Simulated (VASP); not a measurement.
# As in VASP: single point with PBE+D3(BJ)

Aim: the single point of As with PBE+D3(BJ).

Program: VASP 6.6.1. These are calculated values, not measurements. Logs are shortened: lines on timing, memory, paths and dates and some standing lists are left out, and cuts for length are marked.

## Step 1: The cell of the first run

The cell holds a sheet with vacuum, 2 atoms: a = 3.571 Å, b = 3.571 Å, c = 26.600 Å, α = 90.00°, β = 90.00°, γ = 120.00°.

## Step 2: Single point, PBE+D3(BJ)

INCAR reads:

```
SYSTEM = As
  PREC = Accurate
  ENCUT = 400
  EDIFF = 1E-6
  ISMEAR = 0
  SIGMA = 0.03
  LREAL = .False.
  LASPH = .True.
  NELM = 120
  ALGO = Normal
  ISIF = 2
  LWAVE = .False.
  LCHARG = .False.
  LDIPOL = .True.
  IDIPOL = 3
  DIPOL = 0.5 0.5 0.289
  GGA = PE
  IVDW = 12
  NBANDS = 12
  GGA_COMPAT = .False.
  NELMDL = -8
```

KPOINTS reads:

```
regular mesh
0
Gamma
  12 12 1
  0 0 0
```

POSCAR reads:

```
As
1.0
    3.5708954953      0.0000000000      0.0000000000
   -1.7854477476      3.0924862131      0.0000000000
    0.0000000000      0.0000000000     26.6000000028
As
2
Direct
    0.3333333333      0.6666666667      0.2631908323
    0.6666666667      0.3333333333      0.3157565361
```

Potentials or basis: VASP PAW PBE potentials, release 64 (As).

Run with:

```bash
> cat potpaw_PBE.64/As/POTCAR > POTCAR
> mpirun -np 1 vasp_std > vasp.out
```

OUTCAR:

```text
SYSTEM = As
   PREC = Accurate
   ENCUT = 400
   EDIFF = 1E-6
   ISMEAR = 0
   LREAL = .False.
   LASPH = .True.
   NELM = 120
   ISIF = 2
   GGA = PE
   IVDW = 12
   NELMDL = -8
 IVDW          = 12

 ion  position               nearest neighbor table
   1  0.333  0.667  0.263-   2 2.49   2 2.49   2 2.49
   2  0.667  0.333  0.316-   1 2.49   1 2.49   1 2.49

  LATTYP: Found a hexagonal cell.
 ALAT       =     3.5708954953
 C/A-ratio  =     7.4491118650

  Lattice vectors:

 A1 = (   3.5708954953,   0.0000000000,   0.0000000000)
 A2 = (  -1.7854477476,   3.0924862131,   0.0000000000)
 A3 = (   0.0000000000,   0.0000000000,  26.6000000028)

Analysis of symmetry for initial positions (statically):
=====================================================================
 Subroutine PRICEL returns:
 Original cell was already a primitive cell.

 Routine SETGRP: Setting up the symmetry group for a
 hexagonal supercell.

 Subroutine GETGRP returns: Found 12 space group operations
 (whereof  6 operations were pure point group operations)
 out of a pool of 24 trial point group operations.

The static configuration has the point symmetry C_3v.
 The point group associated with its full space group is D_3d.

Analysis of symmetry for dynamics (positions and initial velocities):
=====================================================================
 Subroutine PRICEL returns:
 Original cell was already a primitive cell.

 Routine SETGRP: Setting up the symmetry group for a
 hexagonal supercell.

 Subroutine GETGRP returns: Found 12 space group operations
 (whereof  6 operations were pure point group operations)
 out of a pool of 24 trial point group operations.

The dynamic configuration has the point symmetry C_3v.
 The point group associated with its full space group is D_3d.

 Subroutine INISYM returns: Found 12 space group operations
 (whereof  6 operations are pure point group operations),
 and found     1 'primitive' translations

----------------------------------------------------------------------------------------

                                     Primitive cell

  volume of cell :     293.7423

  direct lattice vectors                    reciprocal lattice vectors
     3.570895495  0.000000000  0.000000000     0.280041799  0.161682208  0.000000000
    -1.785447748  3.092486213  0.000000000     0.000000000  0.323364417  0.000000000
     0.000000000  0.000000000 26.600000003     0.000000000  0.000000000  0.037593985

  length of vectors
     3.570895495  3.570895495 26.600000003     0.323364417  0.323364417  0.037593985

  position of ions in fractional coordinates (direct lattice)
     0.333333333  0.666666667  0.263190832
     0.666666667  0.333333333  0.315756536

  ion indices of the primitive-cell ions
   primitive index   ion index
                 1           1
                 2           2

----------------------------------------------------------------------------------------

 KPOINTS: regular mesh

Automatic generation of k-mesh.
 Grid dimensions read from file:
 generate k-points for:   12   12    1

 Generating k-lattice:

  Cartesian coordinates                     Fractional coordinates (reciprocal lattice)
     0.023336817  0.013473517  0.000000000     0.083333333  0.000000000  0.000000000
     0.000000000  0.026947035  0.000000000     0.000000000  0.083333333  0.000000000
     0.000000000  0.000000000  0.037593985     0.000000000  0.000000000  1.000000000

  Length of vectors
     0.026947035  0.026947035  0.037593985

  Shift w.r.t. Gamma in fractional coordinates (k-lattice)
     0.000000000  0.000000000  0.000000000

 Subroutine IBZKPT returns following result:
 ===========================================

 Found     19 irreducible k-points:

 Following reciprocal coordinates:
            Coordinates               Weight
  0.000000  0.000000  0.000000      1.000000
  0.083333 -0.000000  0.000000      6.000000
  0.166667 -0.000000  0.000000      6.000000
  0.250000  0.000000  0.000000      6.000000
  0.333333  0.000000  0.000000      6.000000
  0.416667 -0.000000  0.000000      6.000000
[... 11 lines left out ...]
  0.333333  0.250000  0.000000     12.000000
  0.333333  0.333333  0.000000      2.000000
   k-points           NKPTS =     19   k-points in BZ     NKDIM =     19   number of bands    NBANDS=     12
   number of dos      NEDOS =    301   number of ions     NIONS =      2
   total plane-waves  NPLWV = 103680
   dimension x,y,z NGX =    24 NGY =   24 NGZ =  180
   dimension x,y,z NGXF=    48 NGYF=   48 NGZF=  360
   ions per type =               2
   NGX,Y,Z   is equivalent  to a cutoff of  11.17, 11.17, 11.25 a.u.
   NGXF,Y,Z  is equivalent  to a cutoff of  22.35, 22.35, 22.50 a.u.
 SYSTEM =  As
   PREC   = accura    normal or accurate (medium, high low for compatibility)
   ISTART =      0    job   : 0-new  1-cont  2-samecut
   ICHARG =      2    charge: 1-file 2-atom 10-const
   ISPIN  =      1    spin polarized calculation?
   LNONCOLLINEAR =      F non collinear calculations
   LSORBIT =      F    spin-orbit coupling
   LASPH  =      T    aspherical Exc in radial PAW
   ENCUT  =  400.0 eV  29.40 Ry    5.42 a.u.   5.82  5.82 43.38*2*pi/ulx,y,z
   NELM   =    120;   NELMIN=  2; NELMDL= -8     # of ELM steps
   EDIFF  = 0.1E-05   stopping-criterion for ELM
   LREAL  =      F    real-space projection
   EDIFFG = 0.1E-04   stopping-criterion for IOM
   NSW    =      0    number of steps for IOM
   IBRION =     -1    ionic relax: 0-MD 1-quasi-New 2-CG
   NFREE  =      0    steps in history (QN), initial steepest desc. (CG)
   ISIF   =      2    stress and relaxation
   ISYM   =      2    0-nonsym 1-usesym 2-fastsym
   POTIM  = 0.5000    time-step for ionic-motion
   TEBEG  =    0.0;   TEEND  =   0.0 temperature during run
   PSTRESS=    0.0 pullay stress
   NELECT =      10.0000    total number of electrons
   NUPDOWN=      -1.0000    fix difference up-down
   EMIN   =  10.00;   EMAX   =-10.00  energy-range for DOS
   EFERMI =   0.00;   METHOD = LEGACY
   ISMEAR =     0;   SIGMA  =   0.03  broadening in eV -4-tet -1-fermi 0-gaus
   EFERMI_NEDOS =   21; number of points for ismear=-14 and -15
   IALGO  =     38    algorithm
   IMIX   =      4    mixing-type and parameters
     AMIX     =   0.40;   BMIX     =  1.00
     AMIX_MAG =   1.60;   BMIX_MAG =  1.00
  volume/ion in A,a.u.               =     146.87       991.14
  Fermi-wavevector in a.u.,A,eV,Ry     =   0.530582  1.002655  3.830277  0.281517
  Thomas-Fermi vector in A             =   1.553210
   LORBIT       =      0    0 simple, 1 ext, 2 COOP (PROOUT), +10 PAW based schemes
   GGA     = PE    functional components
   LHFCALC =     F    Hartree Fock is set to
   AEXX    =    0.0000 exact exchange contribution
   IVDW    =    12    specifies the selected vdW correction
   LEPSILON=     F    determine dielectric tensor
   LRPA    =     F    only Hartree local field effects (RPA)
 non-spin polarized calculation
 Gauss-broadening in eV      SIGMA  =   0.03
  energy-cutoff  :      400.00
  volume of cell :      293.74
 maximum number of plane-waves:      5380
 NGX is ok and might be reduce to    24

 dipolmoment           0.000000      0.000000     -0.000005 electrons x Angstroem

 number of electron      10.0000000 magnetization

 dipolmoment           0.000000      0.000000      0.000000 electrons x Angstroem

 Free energy of the ion-electron system (eV)
  ---------------------------------------------------
  ext. energy  EPLUGINS =         0.00000000
  ---------------------------------------------------
  free energy    TOTEN  =        -9.32823578 eV

  energy without entropy =       -9.32823578  energy(sigma->0) =       -9.32823578

 E-fermi :  -3.6550     XC(G=0):  -1.9859

 val. band max:       -3.8443033423   @ k =   0.0000   0.0000   0.0000
 cond. band min:      -2.2958162063   @ k =   0.3333   0.0000   0.0000
 fundamental gap:      1.5484871360
 Fermi energy:        -3.6550155052

 k-point     1 :       0.0000    0.0000    0.0000
  band No.  band energies     occupation
      1     -17.5281      2.00000
      2     -11.1285      2.00000
      3      -4.5395      2.00000
      4      -3.8443      2.00000
      5      -3.8443      2.00000
      6      -1.8090      0.00000
      7      -0.3275      0.00000
      8      -0.3275      0.00000
      9       0.9148      0.00000
     10       1.1717      0.00000
     11       1.6022      0.00000
     12       1.9050      0.00000

 k-point     2 :       0.0833   -0.0000    0.0000
  band No.  band energies     occupation
      1     -17.4334      2.00000
      2     -11.1095      2.00000
      3      -4.7608      2.00000
      4      -4.4907      2.00000
      5      -4.0591      2.00000
      6      -1.2059      0.00000
      7      -0.4274      0.00000
      8      -0.1105      0.00000
      9       1.0552      0.00000
     10       1.2844      0.00000
     11       1.7113      0.00000
     12       2.0177      0.00000

 k-point     3 :       0.1667   -0.0000    0.0000
  band No.  band energies     occupation
      1     -17.1521      2.00000
      2     -11.1001      2.00000
      3      -6.1305      2.00000
      4      -4.5333      2.00000
      5      -4.3812      2.00000
      6      -1.5926      0.00000
      7       0.2811      0.00000
      8       0.3100      0.00000
      9       1.4009      0.00000
     10       1.6361      0.00000
     11       2.0356      0.00000
     12       2.3441      0.00000
[... 211 lines left out ...]
 k-point    18 :       0.3333    0.2500    0.0000
  band No.  band energies     occupation
      1     -14.5243      2.00000
      2     -13.2722      2.00000
      3      -8.1243      2.00000
      4      -6.4185      2.00000
      5      -5.4891      2.00000
      6      -1.7055      0.00000
      7       0.1951      0.00000
      8       0.8232      0.00000
      9       3.8921      0.00000
     10       4.4760      0.00000
     11       4.6946      0.00000
     12       5.2272      0.00000

 k-point    19 :       0.3333    0.3333    0.0000
  band No.  band energies     occupation
      1     -13.8806      2.00000
      2     -13.8806      2.00000
      3      -8.3641      2.00000
      4      -5.9327      2.00000
      5      -5.9327      2.00000
      6      -1.9603      0.00000
      7       0.6905      0.00000
      8       0.6905      0.00000
      9       4.1904      0.00000
     10       5.1260      0.00000
     11       5.1260      0.00000
     12       5.9012      0.00000

------------------------ aborting loop because EDIFF is reached ----------------------------------------

 vacuum level on the upper side and lower side of the slab       (xc-potential included)        -0.008        -0.008

 Edisp (eV)   -0.42372

 E8    (eV) :    -0.1923

  FORCE on cell =-STRESS in cart. coord.  units (eV):
  Direction    XX          YY          ZZ          XY          YZ          ZX
  --------------------------------------------------------------------------------------
  -------------------------------------------------------------------------------------
  Total       0.07151     0.07151     0.11801     0.00000     0.00000    -0.00000
  in kB       0.39005     0.39005     0.64368     0.00000     0.00000    -0.00000
  external pressure =        0.47 kB  Pullay stress =        0.00 kB

 VOLUME and BASIS-vectors are now :
 -----------------------------------------------------------------------------
  energy-cutoff  :      400.00
  volume of cell :      293.74
      direct lattice vectors                 reciprocal lattice vectors
     3.570895495  0.000000000  0.000000000     0.280041799  0.161682208  0.000000000
    -1.785447748  3.092486213  0.000000000     0.000000000  0.323364417  0.000000000
     0.000000000  0.000000000 26.600000003     0.000000000  0.000000000  0.037593985

 POSITION                                       TOTAL-FORCE (eV/Angst)
 -----------------------------------------------------------------------------------
     -0.00000      2.06166      7.00088        -0.000000      0.000000     -0.089798
      1.78545      1.03083      8.39912         0.000000      0.000000      0.089798
 -----------------------------------------------------------------------------------
    total drift:                                0.000000     -0.000000      0.000002

  FREE ENERGIE OF THE ION-ELECTRON SYSTEM (eV)
  ---------------------------------------------------
  free  energy   TOTEN  =        -9.7519606664 eV

  energy  without entropy=       -9.7519606664  energy(sigma->0) =       -9.75196067

 vacuum level on the upper side and lower side of the slab         1.430         1.429
```

Run time: 48 s. Hardware: 1 thread of Intel Xeon 8481C, shared host; peak memory 0.31 GiB.

What came out:

```
Free energy                : -9.7520 eV
Largest force              : 0.090 eV/Å
Band gap on the k mesh     : 1.55 eV (least direct gap 2.04 eV)
Dispersion energy per atom : -0.212 eV
```

Forces on the atoms (eV/Å):
```
As   0.000  0.000 -0.090
As   0.000  0.000  0.090
```
